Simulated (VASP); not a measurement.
# Zn2CdSe3 (P3m1) in VASP: a series of runs

Runs on Zn2CdSe3. Level: PBE. Tasks: single point, relaxation of cell and atoms.

All numbers are computed with VASP 6.6.1; they aren't measurements. Logs are shortened: lines on timing, memory, paths and dates and some standing lists are left out, and cuts for length are marked.

## (1) The cell of the first run

Symmetry: P3m1, No. 156, trigonal system. The conventional cell has a = 4.148 Å, b = 4.148 Å, c = 20.584 Å, α = 90.00°, β = 90.00°, γ = 120.00°. Within 3.3 Å of Zn (site symmetry 3m) lie 4 Se at 2.48 to 2.52 Å. Zn (site symmetry 3m) has 4 Se at 2.49 to 2.52 Å within 3.3 Å. Within 3.3 Å of Zn (site symmetry 3m) lie 4 Se at 2.49 to 2.52 Å. Within 3.3 Å of Zn (site symmetry 3m) lie 4 Se at 2.49 to 2.52 Å. Within 3.5 Å of Cd (site symmetry 3m) lie 4 Se at 2.63 to 2.67 Å. Cd (site symmetry 3m) has 4 Se at 2.62 to 2.66 Å within 3.5 Å. Within 3.3 Å of Se (site symmetry 3m) lie 1 Zn at 2.48 Å and 3 Cd at 2.62 Å. Se (site symmetry 3m) has 3 Zn at 2.52 Å and 1 Cd at 2.67 Å within 3.3 Å.

## (2) Single point, PBE

File INCAR:

```
  PREC = Accurate
  ENCUT = 520
  EDIFF = 1E-7
  ISMEAR = 0
  SIGMA = 0.01
  LREAL = F
  LASPH = T
  NELM = 80
  ALGO = Normal
  ISIF = 2
  LWAVE = F
  LCHARG = F
  GGA = PE
  NBANDS = 66
```

File KPOINTS:

```
regular mesh
0
Gamma
  6 6 2
```

File POSCAR:

```
Zn2CdSe3
1.0
    4.1477634676      0.0000000000      0.0000000000
   -2.0738817338      3.5920685318      0.0000000000
    0.0000000000      0.0000000000     20.5842392712
Zn Cd Se
4 2 6
Direct
    0.0000000000      0.0000000000      0.1553837303
    0.0000000000      0.0000000000      0.8371996088
    0.6666666667      0.3333333333      0.6779530579
    0.6666666667      0.3333333333      0.9964924754
    0.0000000000      0.0000000000      0.5098299898
    0.6666666667      0.3333333333      0.3280145685
    0.0000000000      0.0000000000      0.2758062516
    0.0000000000      0.0000000000      0.6395564183
    0.0000000000      0.0000000000      0.9580740488
    0.6666666667      0.3333333333      0.1173609537
    0.6666666667      0.3333333333      0.4572095121
    0.6666666667      0.3333333333      0.7988413852
```

Potentials or basis: VASP PAW PBE potentials, release 64 (Zn, Cd, Se).

Run with:

```bash
$ cat potpaw_PBE.64/Zn/POTCAR potpaw_PBE.64/Cd/POTCAR potpaw_PBE.64/Se/POTCAR > POTCAR
$ mpirun -np 1 vasp_std > vasp.out
```

OUTCAR:

```text
PREC = Accurate
   ENCUT = 520
   EDIFF = 1E-7
   ISMEAR = 0
   LREAL = F
   LASPH = T
   NELM = 80
   ISIF = 2
   GGA = PE

 ion  position               nearest neighbor table
   1  0.000  0.000  0.155-   7 2.48  10 2.52  10 2.52  10 2.52
   2  0.000  0.000  0.837-   9 2.49  12 2.52  12 2.52  12 2.52
   3  0.667  0.333  0.678-  12 2.49   8 2.52   8 2.52   8 2.52
   4  0.667  0.333  0.996-  10 2.49   9 2.52   9 2.52   9 2.52
   5  0.000  0.000  0.510-  11 2.63  11 2.63  11 2.63   8 2.67
   6  0.667  0.333  0.328-   7 2.62   7 2.62   7 2.62  11 2.66
   7  0.000  0.000  0.276-   1 2.48   6 2.62   6 2.62   6 2.62
   8  0.000  0.000  0.640-   3 2.52   3 2.52   3 2.52   5 2.67
   9  0.000  0.000  0.958-   2 2.49   4 2.52   4 2.52   4 2.52
  10  0.667  0.333  0.117-   4 2.49   1 2.52   1 2.52   1 2.52
  11  0.667  0.333  0.457-   5 2.63   5 2.63   5 2.63   6 2.66
  12  0.667  0.333  0.799-   3 2.49   2 2.52   2 2.52   2 2.52

  LATTYP: Found a hexagonal cell.
 ALAT       =     4.1477634676
 C/A-ratio  =     4.9627321886

  Lattice vectors:

 A1 = (   4.1477634676,   0.0000000000,   0.0000000000)
 A2 = (  -2.0738817338,   3.5920685318,   0.0000000000)
 A3 = (   0.0000000000,   0.0000000000,  20.5842392712)

Analysis of symmetry for initial positions (statically):
=====================================================================
 Subroutine PRICEL returns:
 Original cell was already a primitive cell.

 Routine SETGRP: Setting up the symmetry group for a
 hexagonal supercell.

 Subroutine GETGRP returns: Found  6 space group operations
 (whereof  6 operations were pure point group operations)
 out of a pool of 24 trial point group operations.

The static configuration has the point symmetry C_3v.

Analysis of symmetry for dynamics (positions and initial velocities):
=====================================================================
 Subroutine PRICEL returns:
 Original cell was already a primitive cell.

 Routine SETGRP: Setting up the symmetry group for a
 hexagonal supercell.

 Subroutine GETGRP returns: Found  6 space group operations
 (whereof  6 operations were pure point group operations)
 out of a pool of 24 trial point group operations.

The dynamic configuration has the point symmetry C_3v.

 Subroutine INISYM returns: Found  6 space group operations
 (whereof  6 operations are pure point group operations),
 and found     1 'primitive' translations

----------------------------------------------------------------------------------------

                                     Primitive cell

  volume of cell :     306.6856

  direct lattice vectors                    reciprocal lattice vectors
     4.147763468  0.000000000  0.000000000     0.241093787  0.139195563  0.000000000
    -2.073881734  3.592068532  0.000000000     0.000000000  0.278391125  0.000000000
     0.000000000  0.000000000 20.584239271     0.000000000  0.000000000  0.048580858

  length of vectors
     4.147763468  4.147763468 20.584239271     0.278391125  0.278391125  0.048580858

  position of ions in fractional coordinates (direct lattice)
     0.000000000  0.000000000  0.155383730
     0.000000000  0.000000000  0.837199609
     0.666666667  0.333333333  0.677953058
     0.666666667  0.333333333  0.996492475
     0.000000000  0.000000000  0.509829990
     0.666666667  0.333333333  0.328014569
     0.000000000  0.000000000  0.275806252
     0.000000000  0.000000000  0.639556418
     0.000000000  0.000000000  0.958074049
     0.666666667  0.333333333  0.117360954
     0.666666667  0.333333333  0.457209512
     0.666666667  0.333333333  0.798841385

  ion indices of the primitive-cell ions
   primitive index   ion index
                 1           1
                 2           2
                 3           3
                 4           4
                 5           5
                 6           6
                 7           7
                 8           8
                 9           9
                10          10
                11          11
                12          12

----------------------------------------------------------------------------------------

 KPOINTS: regular mesh

Automatic generation of k-mesh.
 Grid dimensions read from file:
 generate k-points for:    6    6    2

 Generating k-lattice:

  Cartesian coordinates                     Fractional coordinates (reciprocal lattice)
     0.040182298  0.023199260  0.000000000     0.166666667 -0.000000000  0.000000000
     0.000000000  0.046398521  0.000000000     0.000000000  0.166666667  0.000000000
     0.000000000  0.000000000  0.024290429     0.000000000  0.000000000  0.500000000

  Length of vectors
     0.046398521  0.046398521  0.024290429

  Shift w.r.t. Gamma in fractional coordinates (k-lattice)
     0.000000000  0.000000000  0.000000000

 Subroutine IBZKPT returns following result:
 ===========================================

 Found     14 irreducible k-points:

 Following reciprocal coordinates:
            Coordinates               Weight
  0.000000  0.000000  0.000000      1.000000
  0.166667  0.000000  0.000000      6.000000
  0.333333  0.000000  0.000000      6.000000
  0.500000 -0.000000  0.000000      3.000000
  0.166667  0.166667  0.000000      6.000000
  0.333333  0.166667  0.000000     12.000000
  0.333333  0.333333  0.000000      2.000000
  0.000000  0.000000  0.500000      1.000000
  0.166667  0.000000  0.500000      6.000000
  0.333333  0.000000  0.500000      6.000000
  0.500000 -0.000000  0.500000      3.000000
  0.166667  0.166667  0.500000      6.000000
  0.333333  0.166667  0.500000     12.000000
  0.333333  0.333333  0.500000      2.000000
   k-points           NKPTS =     14   k-points in BZ     NKDIM =     14   number of bands    NBANDS=     66
   number of dos      NEDOS =    301   number of ions     NIONS =     12
   total plane-waves  NPLWV = 163840
   dimension x,y,z NGX =    32 NGY =   32 NGZ =  160
   dimension x,y,z NGXF=    64 NGYF=   64 NGZF=  320
   ions per type =               4   2   6
   NGX,Y,Z   is equivalent  to a cutoff of  12.83, 12.83, 12.92 a.u.
   NGXF,Y,Z  is equivalent  to a cutoff of  25.65, 25.65, 25.84 a.u.
 SYSTEM =  unknown system
   PREC   = accura    normal or accurate (medium, high low for compatibility)
   ISTART =      0    job   : 0-new  1-cont  2-samecut
   ICHARG =      2    charge: 1-file 2-atom 10-const
   ISPIN  =      1    spin polarized calculation?
   LNONCOLLINEAR =      F non collinear calculations
   LSORBIT =      F    spin-orbit coupling
   LASPH  =      T    aspherical Exc in radial PAW
   ENCUT  =  520.0 eV  38.22 Ry    6.18 a.u.   7.71  7.71 38.27*2*pi/ulx,y,z
   NELM   =     80;   NELMIN=  2; NELMDL= -5     # of ELM steps
   EDIFF  = 0.1E-06   stopping-criterion for ELM
   LREAL  =      F    real-space projection
   EDIFFG = 0.1E-05   stopping-criterion for IOM
   NSW    =      0    number of steps for IOM
   IBRION =     -1    ionic relax: 0-MD 1-quasi-New 2-CG
   NFREE  =      0    steps in history (QN), initial steepest desc. (CG)
   ISIF   =      2    stress and relaxation
   ISYM   =      2    0-nonsym 1-usesym 2-fastsym
   POTIM  = 0.5000    time-step for ionic-motion
   TEBEG  =    0.0;   TEEND  =   0.0 temperature during run
   PSTRESS=    0.0 pullay stress
   NELECT =     108.0000    total number of electrons
   NUPDOWN=      -1.0000    fix difference up-down
   EMIN   =  10.00;   EMAX   =-10.00  energy-range for DOS
   EFERMI =   0.00;   METHOD = LEGACY
   ISMEAR =     0;   SIGMA  =   0.01  broadening in eV -4-tet -1-fermi 0-gaus
   EFERMI_NEDOS =   21; number of points for ismear=-14 and -15
   IALGO  =     38    algorithm
   IMIX   =      4    mixing-type and parameters
     AMIX     =   0.40;   BMIX     =  1.00
     AMIX_MAG =   1.60;   BMIX_MAG =  1.00
  volume/ion in A,a.u.               =      25.56       172.47
  Fermi-wavevector in a.u.,A,eV,Ry     =   1.156072  2.184660 18.184225  1.336503
  Thomas-Fermi vector in A             =   2.292695
   LORBIT       =      0    0 simple, 1 ext, 2 COOP (PROOUT), +10 PAW based schemes
   GGA     = PE    functional components
   LHFCALC =     F    Hartree Fock is set to
   AEXX    =    0.0000 exact exchange contribution
   IVDW    =     0    specifies the selected vdW correction
   LEPSILON=     F    determine dielectric tensor
   LRPA    =     F    only Hartree local field effects (RPA)
 non-spin polarized calculation
 Gauss-broadening in eV      SIGMA  =   0.01
  energy-cutoff  :      520.00
  volume of cell :      306.69
 maximum number of plane-waves:      8308
 NGX is ok and might be reduce to    32

 number of electron     107.9999972 magnetization

 Free energy of the ion-electron system (eV)
  ---------------------------------------------------
  ext. energy  EPLUGINS =         0.00000000
  ---------------------------------------------------
  free energy    TOTEN  =       -34.81327054 eV

  energy without entropy =      -34.81327054  energy(sigma->0) =      -34.81327054

 E-fermi :   1.3407     XC(G=0):  -8.9777

 val. band max:        1.2384756928   @ k =   0.0000   0.0000   0.0000
 cond. band min:       1.9061209143   @ k =   0.0000   0.0000   0.0000
 fundamental gap:      0.6676452215
 Fermi energy:         1.3407467718

 k-point     1 :       0.0000    0.0000    0.0000
  band No.  band energies     occupation
      1     -11.8321      2.00000
      2     -11.6753      2.00000
      3     -11.5056      2.00000
      4     -11.2856      2.00000
      5     -11.2758      2.00000
      6     -11.0949      2.00000
[... 58 lines left out ...]
     65       6.8442      0.00000
     66       6.8442      0.00000

 k-point     2 :       0.1667    0.0000    0.0000
  band No.  band energies     occupation
      1     -11.7050      2.00000
      2     -11.5602      2.00000
      3     -11.4062      2.00000
      4     -11.2114      2.00000
      5     -11.2007      2.00000
      6     -11.0401      2.00000
[... 886 lines left out ...]
     65       7.3848      0.00000
     66       7.5968      0.00000

------------------------ aborting loop because EDIFF is reached ----------------------------------------

  FORCE on cell =-STRESS in cart. coord.  units (eV):
  Direction    XX          YY          ZZ          XY          YZ          ZX
  --------------------------------------------------------------------------------------
  -------------------------------------------------------------------------------------
  Total        0.4368671      0.4368671      0.4421011      0.0000000     -0.0000000      0.0000000
  in kB        2.2822673      2.2822673      2.3096108      0.0000000     -0.0000000      0.0000000
  external PRESSURE =       2.2913818 kB  Pullay stress =       0.0000000 kB

 VOLUME and BASIS-vectors are now :
 -----------------------------------------------------------------------------
  energy-cutoff  :      520.00
  volume of cell :      306.69
      direct lattice vectors                 reciprocal lattice vectors
     4.147763468  0.000000000  0.000000000     0.241093787  0.139195563  0.000000000
    -2.073881734  3.592068532  0.000000000     0.000000000  0.278391125  0.000000000
     0.000000000  0.000000000 20.584239271     0.000000000  0.000000000  0.048580858

 POSITION                                       TOTAL-FORCE (eV/Angst)
 -----------------------------------------------------------------------------------
      0.00000      0.00000      3.19846        -0.000000      0.000000     -0.002476
      0.00000      0.00000     17.23312         0.000000     -0.000000     -0.000959
      2.07388      1.19736     13.95515        -0.000000     -0.000000     -0.001346
      2.07388      1.19736     20.51204         0.000000      0.000000     -0.001558
      0.00000      0.00000     10.49446         0.000000     -0.000000      0.009439
      2.07388      1.19736      6.75193         0.000000      0.000000      0.008804
      0.00000      0.00000      5.67726         0.000000     -0.000000     -0.018832
      0.00000      0.00000     13.16478         0.000000     -0.000000      0.011073
      0.00000      0.00000     19.72123         0.000000     -0.000000      0.001241
      2.07388      1.19736      2.41579         0.000000     -0.000000      0.001242
      2.07388      1.19736      9.41131         0.000000     -0.000000     -0.007759
      2.07388      1.19736     16.44354         0.000000     -0.000000      0.001130
 -----------------------------------------------------------------------------------
    total drift:                               -0.000007      0.000001     -0.002131

  FREE ENERGIE OF THE ION-ELECTRON SYSTEM (eV)
  ---------------------------------------------------
  free  energy   TOTEN  =       -34.8132705435 eV

  energy  without entropy=      -34.8132705435  energy(sigma->0) =      -34.81327054
```

Wall time 9.1 min (1 thread of Intel Xeon Platinum 8375C at 2.90GHz (Ice Lake), shared host); peak memory 0.56 GiB.

What came out:

```yaml
Free_energy: -34.8133 eV
Pressure: 0.2 GPa
Largest_force: 0.019 eV/Å
Band_gap_on_the_k_mesh: 0.67 eV
```

Forces in eV/Å, atoms in the order of the input:
```
Zn   0.000  0.000 -0.002
Zn   0.000  0.000 -0.001
Zn   0.000  0.000 -0.001
Zn   0.000  0.000 -0.002
Cd   0.000  0.000  0.009
Cd   0.000  0.000  0.009
Se   0.000  0.000 -0.019
Se   0.000  0.000  0.011
Se   0.000  0.000  0.001
Se   0.000  0.000  0.001
Se   0.000  0.000 -0.008
Se   0.000  0.000  0.001
```

Levels at points of the mesh, in eV from the valence-band top:
| k point | band 50 | band 51 | band 52 | band 53 | band 54 | band 55 | band 56 | band 57 | band 58 | band 59 |
| --- | --- | --- | --- | --- | --- | --- | --- | --- | --- | --- |
| (0.00, 0.00, 0.00) | -0.32 | -0.30 | -0.30 | 0.00 | 0.00 | 0.67 | 1.76 | 1.98 | 2.05 | 2.23 |
| (0.50, 0.00, 0.00) | -1.42 | -1.39 | -1.27 | -1.22 | -0.79 | 2.39 | 2.48 | 2.77 | 2.90 | 3.13 |
| (0.00, 0.00, 0.50) | -0.48 | -0.27 | -0.27 | 0.00 | 0.00 | 1.30 | 1.35 | 1.80 | 2.04 | 2.38 |
| (0.50, 0.00, 0.50) | -1.56 | -1.51 | -1.42 | -1.11 | -0.80 | 2.57 | 2.66 | 2.73 | 2.78 | 2.87 |

Caveat: semilocal functionals underestimate gaps, and a narrow one can read as zero.

(Part 1 of 2 ends here.)
